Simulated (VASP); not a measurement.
Write the native input for VASP 6.6.1 that does the following.

| Property | Result |
| --- | --- |
| Task | single point |
| Functional | LDA |
| Potentials or basis | VASP PAW LDA potentials, release 64 (B, P) |
| Cutoff | 420 eV |
| k mesh | 12 × 12 × 1 |
| Occupations | gaussian, width 0.02 eV |
| Spin | no spin polarisation |
| Dipole correction | yes |
| Further INCAR settings | ALGO = Normal; EDIFF = 1e-06; NBANDS = 11; NELMDL = -8 |

The structure of BP lies in POSCAR:

```
BP
1.0
    2.9410000000      0.0000000000      0.0000000000
   -1.4705000000      2.5469807125      0.0000000000
    0.0000000000      0.0000000000     28.0000000000
B P
1 1
Direct
    0.3333333333      0.6666666667      0.5101964286
    0.6666666667      0.3333333333      0.4898035714
```

One way to write it, as run:

INCAR

```
PREC = Accurate
ENCUT = 420
EDIFF = 1E-6
ISMEAR = 0
SIGMA = 0.02
LREAL = F
LASPH = T
NELM = 120
ALGO = Normal
ISIF = 2
LWAVE = F
LCHARG = T
LDIPOL = T
IDIPOL = 3
DIPOL = 0.5 0.5 0.500
LELF = T
LVHAR = T
LVACPOTAV = T
NBANDS = 11
GGA_COMPAT = F
NELMDL = -8
```

KPOINTS

```
Automatic mesh
0
Gamma
  12 12 1
```

Potentials or basis: VASP PAW LDA potentials, release 64 (B, P).

Launch:

```console
$ cat potpaw_LDA.64/B/POTCAR potpaw_LDA.64/P/POTCAR > POTCAR
$ mpirun -np 1 vasp_std > vasp.out
```

Results of the run:

```
Largest force          : 1.643 eV/Å
Band gap on the k mesh : 0.75 eV (least direct gap 1.26 eV)
```

Caveat: semilocal functionals underestimate gaps, and a narrow one can read as zero.

It took 93 s on 1 thread of Intel Xeon 8259CL (shared host), peak memory 0.22 GiB.
